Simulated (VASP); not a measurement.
# BN (P6_3mc) in VASP: a series of runs

Runs on BN. Level: PBE. Tasks: single point.

Program: VASP 6.6.1. These are calculated values, not measurements. Logs are shortened: lines on timing, memory, paths and dates and some standing lists are left out, and cuts for length are marked.

### 1 The cell of the first run

Symmetry: P6_3mc, No. 186, hexagonal system. Conventional cell: a = 2.490 Å, b = 2.490 Å, c = 4.447 Å, α = 90.00°, β = 90.00°, γ = 120.00°. B (site symmetry 3m) has 4 N at 1.56 to 1.58 Å within 2.1 Å. N (site symmetry 3m) has 4 B at 1.56 to 1.58 Å within 2.1 Å.

### 2 Single point, PBE

INCAR reads:

```
SYSTEM = BN
PREC = Accurate
ENCUT = 600
EDIFF = 1E-6
ISMEAR = 0
SIGMA = 0.05
LREAL = .False.
LASPH = .True.
NELM = 120
ALGO = Normal
ISIF = 2
LWAVE = .False.
LCHARG = .True.
GGA = PE
LELF = .True.
LVHAR = .True.
NBANDS = 16
GGA_COMPAT = .False.
```

KPOINTS reads:

```
regular mesh
0
Gamma
  12 12 6
  0 0 0
```

POSCAR reads:

```
BN
1.0
    2.4899120878      0.0000000000      0.0000000000
   -1.2449560439      2.1563271213      0.0000000000
    0.0000000000      0.0000000000      4.4469829889
B N
2 2
Direct
    0.6666666667      0.3333333333      0.9998064452
    0.3333333333      0.6666666667      0.4998064452
    0.6666666667      0.3333333333      0.6488647181
    0.3333333333      0.6666666667      0.1488647181
```

Potentials or basis: VASP PAW PBE potentials, release 64 (B, N).

Launch:

```sh
$ cat potpaw_PBE.64/B/POTCAR potpaw_PBE.64/N/POTCAR > POTCAR
$ mpirun -np 1 vasp_std > vasp.out
```

OUTCAR:

```text
SYSTEM = BN
   PREC = Accurate
   ENCUT = 600
   EDIFF = 1E-6
   ISMEAR = 0
   LREAL = .False.
   LASPH = .True.
   NELM = 120
   ISIF = 2
   GGA = PE

 ion  position               nearest neighbor table
   1  0.667  0.333  1.000-   3 1.56   4 1.58   4 1.58   4 1.58
   2  0.333  0.667  0.500-   4 1.56   3 1.58   3 1.58   3 1.58
   3  0.667  0.333  0.649-   1 1.56   2 1.58   2 1.58   2 1.58
   4  0.333  0.667  0.149-   2 1.56   1 1.58   1 1.58   1 1.58

  LATTYP: Found a hexagonal cell.
 ALAT       =     2.4899120878
 C/A-ratio  =     1.7860000000

  Lattice vectors:

 A1 = (   2.4899120878,   0.0000000000,   0.0000000000)
 A2 = (  -1.2449560439,   2.1563271213,   0.0000000000)
 A3 = (   0.0000000000,   0.0000000000,   4.4469829889)

Analysis of symmetry for initial positions (statically):
=====================================================================
 Subroutine PRICEL returns:
 Original cell was already a primitive cell.

 Routine SETGRP: Setting up the symmetry group for a
 hexagonal supercell.

 Subroutine GETGRP returns: Found 12 space group operations
 (whereof  6 operations were pure point group operations)
 out of a pool of 24 trial point group operations.

The static configuration has the point symmetry C_3v.
 The point group associated with its full space group is C_6v.

Analysis of symmetry for dynamics (positions and initial velocities):
=====================================================================
 Subroutine PRICEL returns:
 Original cell was already a primitive cell.

 Routine SETGRP: Setting up the symmetry group for a
 hexagonal supercell.

 Subroutine GETGRP returns: Found 12 space group operations
 (whereof  6 operations were pure point group operations)
 out of a pool of 24 trial point group operations.

The dynamic configuration has the point symmetry C_3v.
 The point group associated with its full space group is C_6v.

 Subroutine INISYM returns: Found 12 space group operations
 (whereof  6 operations are pure point group operations),
 and found     1 'primitive' translations

----------------------------------------------------------------------------------------

                                     Primitive cell

  volume of cell :      23.8761

  direct lattice vectors                    reciprocal lattice vectors
     2.489912088  0.000000000  0.000000000     0.401620605  0.231875765  0.000000000
    -1.244956044  2.156327121  0.000000000     0.000000000  0.463751529  0.000000000
     0.000000000  0.000000000  4.446982989     0.000000000  0.000000000  0.224871560

  length of vectors
     2.489912088  2.489912088  4.446982989     0.463751529  0.463751529  0.224871560

  position of ions in fractional coordinates (direct lattice)
     0.666666667  0.333333333  0.999806445
     0.333333333  0.666666667  0.499806445
     0.666666667  0.333333333  0.648864718
     0.333333333  0.666666667  0.148864718

  ion indices of the primitive-cell ions
   primitive index   ion index
                 1           1
                 2           2
                 3           3
                 4           4

----------------------------------------------------------------------------------------

 KPOINTS: regular mesh

Automatic generation of k-mesh.
 Grid dimensions read from file:
 generate k-points for:   12   12    6

 Generating k-lattice:

  Cartesian coordinates                     Fractional coordinates (reciprocal lattice)
     0.033468384  0.019322980  0.000000000     0.083333333  0.000000000  0.000000000
     0.000000000  0.038645961  0.000000000     0.000000000  0.083333333  0.000000000
     0.000000000  0.000000000  0.037478593     0.000000000  0.000000000  0.166666667

  Length of vectors
     0.038645961  0.038645961  0.037478593

  Shift w.r.t. Gamma in fractional coordinates (k-lattice)
     0.000000000  0.000000000  0.000000000

 Subroutine IBZKPT returns following result:
 ===========================================

 Found     76 irreducible k-points:

 Following reciprocal coordinates:
            Coordinates               Weight
  0.000000  0.000000  0.000000      1.000000
  0.083333  0.000000  0.000000      6.000000
  0.166667  0.000000  0.000000      6.000000
  0.250000  0.000000  0.000000      6.000000
  0.333333  0.000000  0.000000      6.000000
  0.416667  0.000000  0.000000      6.000000
[... 16 lines left out ...]
  0.250000  0.000000  0.166667     12.000000
  0.333333  0.000000  0.166667     12.000000
 [... further k-points ...]
   k-points           NKPTS =     76   k-points in BZ     NKDIM =     76   number of bands    NBANDS=     16
   number of dos      NEDOS =    301   number of ions     NIONS =      4
   total plane-waves  NPLWV =  14400
   dimension x,y,z NGX =    20 NGY =   20 NGZ =   36
   dimension x,y,z NGXF=    40 NGYF=   40 NGZF=   72
   ions per type =               2   2
   NGX,Y,Z   is equivalent  to a cutoff of  13.35, 13.35, 13.46 a.u.
   NGXF,Y,Z  is equivalent  to a cutoff of  26.71, 26.71, 26.92 a.u.
 SYSTEM =  BN
   PREC   = accura    normal or accurate (medium, high low for compatibility)
   ISTART =      0    job   : 0-new  1-cont  2-samecut
   ICHARG =      2    charge: 1-file 2-atom 10-const
   ISPIN  =      1    spin polarized calculation?
   LNONCOLLINEAR =      F non collinear calculations
   LSORBIT =      F    spin-orbit coupling
   LASPH  =      T    aspherical Exc in radial PAW
   ENCUT  =  600.0 eV  44.10 Ry    6.64 a.u.   4.97  4.97  8.88*2*pi/ulx,y,z
   NELM   =    120;   NELMIN=  2; NELMDL= -5     # of ELM steps
   EDIFF  = 0.1E-05   stopping-criterion for ELM
   LREAL  =      F    real-space projection
   EDIFFG = 0.1E-04   stopping-criterion for IOM
   NSW    =      0    number of steps for IOM
   IBRION =     -1    ionic relax: 0-MD 1-quasi-New 2-CG
   NFREE  =      0    steps in history (QN), initial steepest desc. (CG)
   ISIF   =      2    stress and relaxation
   ISYM   =      2    0-nonsym 1-usesym 2-fastsym
   POTIM  = 0.5000    time-step for ionic-motion
   TEBEG  =    0.0;   TEEND  =   0.0 temperature during run
   PSTRESS=    0.0 pullay stress
   NELECT =      16.0000    total number of electrons
   NUPDOWN=      -1.0000    fix difference up-down
   EMIN   =  10.00;   EMAX   =-10.00  energy-range for DOS
   EFERMI =   0.00;   METHOD = LEGACY
   ISMEAR =     0;   SIGMA  =   0.05  broadening in eV -4-tet -1-fermi 0-gaus
   EFERMI_NEDOS =   21; number of points for ismear=-14 and -15
   IALGO  =     38    algorithm
   IMIX   =      4    mixing-type and parameters
     AMIX     =   0.40;   BMIX     =  1.00
     AMIX_MAG =   1.60;   BMIX_MAG =  1.00
  volume/ion in A,a.u.               =       5.97        40.28
  Fermi-wavevector in a.u.,A,eV,Ry     =   1.432606  2.707233 27.924055  2.052360
  Thomas-Fermi vector in A             =   2.552215
   LORBIT       =      0    0 simple, 1 ext, 2 COOP (PROOUT), +10 PAW based schemes
   GGA     = PE    functional components
   LHFCALC =     F    Hartree Fock is set to
   AEXX    =    0.0000 exact exchange contribution
   IVDW    =     0    specifies the selected vdW correction
   LEPSILON=     F    determine dielectric tensor
   LRPA    =     F    only Hartree local field effects (RPA)
 non-spin polarized calculation
 Gauss-broadening in eV      SIGMA  =   0.05
  energy-cutoff  :      600.00
  volume of cell :       23.88
 maximum number of plane-waves:       825
 NGX is ok and might be reduce to    20

 number of electron      15.9999998 magnetization

 Free energy of the ion-electron system (eV)
  ---------------------------------------------------
  ext. energy  EPLUGINS =         0.00000000
  ---------------------------------------------------
  free energy    TOTEN  =       -34.30251792 eV

  energy without entropy =      -34.30251792  energy(sigma->0) =      -34.30251792

 E-fermi :   8.3444     XC(G=0): -12.7893

 val. band max:        8.1416822747   @ k =   0.0000   0.0000   0.0000
 cond. band min:      11.3205680394   @ k =   0.3333   0.3333   0.0000
 fundamental gap:      3.1788857646
 Fermi energy:         8.3444241827

 k-point     1 :       0.0000    0.0000    0.0000
  band No.  band energies     occupation
      1     -12.8145      2.00000
      2      -9.3302      2.00000
      3      -3.8440      2.00000
      4       5.8004      2.00000
      5       6.2933      2.00000
      6       6.2933      2.00000
[... 8 lines left out ...]
     15      19.6301      0.00000
     16      22.7897      0.00000

 k-point     2 :       0.0833    0.0000    0.0000
  band No.  band energies     occupation
      1     -12.6539      2.00000
      2      -9.1957      2.00000
      3      -3.6888      2.00000
      4       5.5381      2.00000
      5       5.7356      2.00000
      6       6.0009      2.00000
[... 8 lines left out ...]
     15      20.0338      0.00000
     16      22.6242      0.00000

 k-point     3 :       0.1667    0.0000    0.0000
  band No.  band energies     occupation
      1     -12.1774      2.00000
      2      -8.8057      2.00000
      3      -3.2293      2.00000
      4       3.7592      2.00000
      5       5.3166      2.00000
      6       5.4441      2.00000
[... 8 lines left out ...]
     15      21.0500      0.00000
     16      22.4067      0.00000

 k-point     4 :       0.2500    0.0000    0.0000
  band No.  band energies     occupation
      1     -11.4027      2.00000
      2      -8.2124      2.00000
      3      -2.4866      2.00000
      4       1.6155      2.00000
      5       3.9913      2.00000
      6       4.5510      2.00000
[... 8 lines left out ...]
     15      22.2839      0.00000
     16      22.7110      0.00000
[... 324 lines left out ...]
 k-point    22 :       0.1667    0.0000    0.1667
  band No.  band energies     occupation
      1     -12.0351      2.00000
      2      -9.2233      2.00000
      3      -2.5641      2.00000
      4       3.8616      2.00000
      5       4.7048      2.00000
      6       5.4327      2.00000
[... 8 lines left out ...]
     15      20.7507      0.00000
     16      22.2537      0.00000

 k-point    23 :       0.2500    0.0000    0.1667
  band No.  band energies     occupation
      1     -11.2647      2.00000
      2      -8.5917      2.00000
      3      -1.9049      2.00000
      4       1.7616      2.00000
      5       3.5265      2.00000
      6       4.6746      2.00000
[... 8 lines left out ...]
     15      21.9361      0.00000
     16      22.8789      0.00000

 k-point    24 :       0.3333    0.0000    0.1667
  band No.  band energies     occupation
      1     -10.2451      2.00000
      2      -7.8626      2.00000
      3      -1.2957      2.00000
      4       0.0193      2.00000
      5       1.6595      2.00000
      6       4.0346      2.00000
[... 8 lines left out ...]
     15      22.9486      0.00000
     16      23.6457      0.00000

 [... further k-points ...]
[... 5 lines left out ...]
  --------------------------------------------------------------------------------------
  -------------------------------------------------------------------------------------
  Total        3.7244460      3.7244460     -7.8940507      0.0000000      0.0000000      0.0000000
  in kB      249.9240992    249.9240993   -529.7199933      0.0000000      0.0000000      0.0000000
  external PRESSURE =      -9.9572649 kB  Pullay stress =       0.0000000 kB

 VOLUME and BASIS-vectors are now :
 -----------------------------------------------------------------------------
  energy-cutoff  :      600.00
  volume of cell :       23.88
      direct lattice vectors                 reciprocal lattice vectors
     2.489912088  0.000000000  0.000000000     0.401620605  0.231875765  0.000000000
    -1.244956044  2.156327121  0.000000000     0.000000000  0.463751529  0.000000000
     0.000000000  0.000000000  4.446982989     0.000000000  0.000000000  0.224871560

 POSITION                                       TOTAL-FORCE (eV/Angst)
 -----------------------------------------------------------------------------------
      1.24496      0.71878      4.44612        -0.000000      0.000000      2.457761
     -0.00000      1.43755      2.22263        -0.000000     -0.000000      2.457761
      1.24496      0.71878      2.88549        -0.000000     -0.000000     -2.457761
     -0.00000      1.43755      0.66200         0.000000      0.000000     -2.457761
 -----------------------------------------------------------------------------------
    total drift:                               -0.000000     -0.000000      0.000579

  FREE ENERGIE OF THE ION-ELECTRON SYSTEM (eV)
  ---------------------------------------------------
  free  energy   TOTEN  =       -34.3025179154 eV

  energy  without entropy=      -34.3025179154  energy(sigma->0) =      -34.30251792
```

Wall time 26 s (1 thread of Intel Xeon 8481C, shared host); peak memory 0.15 GiB.

Results:

```
Free energy            : -34.3025 eV
Pressure               : -1.0 GPa
Largest force          : 2.458 eV/Å
Band gap on the k mesh : 3.18 eV (least direct gap 6.41 eV)
```

Forces on the atoms (eV/Å):
```
B    0.000  0.000  2.458
B    0.000  0.000  2.458
N    0.000  0.000 -2.458
N    0.000  0.000 -2.458
```

Levels at points of the mesh, in eV from the valence-band top:
| k point | band 4 | band 5 | band 6 | band 7 | band 8 | band 9 | band 10 | band 11 | band 12 | band 13 |
| --- | --- | --- | --- | --- | --- | --- | --- | --- | --- | --- |
| (0.00, 0.00, 0.00) | -2.34 | -1.85 | -1.85 | 0.00 | 0.00 | 6.41 | 8.13 | 8.13 | 10.37 | 10.78 |
| (0.50, 0.00, 0.00) | -8.57 | -7.78 | -5.64 | -4.80 | -2.21 | 6.10 | 6.77 | 8.98 | 10.71 | 11.25 |
| (0.00, 0.00, 0.50) | -7.46 | -1.03 | -1.03 | -1.03 | -1.03 | 9.69 | 9.69 | 9.69 | 9.69 | 9.88 |
| (0.50, 0.00, 0.50) | -10.50 | -5.05 | -5.05 | -3.71 | -3.71 | 5.44 | 5.44 | 9.58 | 9.58 | 12.49 |

Caveat: the stress differs along the axes, from -53 to 25 GPa; forces of over 1 eV/Å act on the atoms, so gaps and moduli don't describe the material at rest.

[end of part 1 of 2]
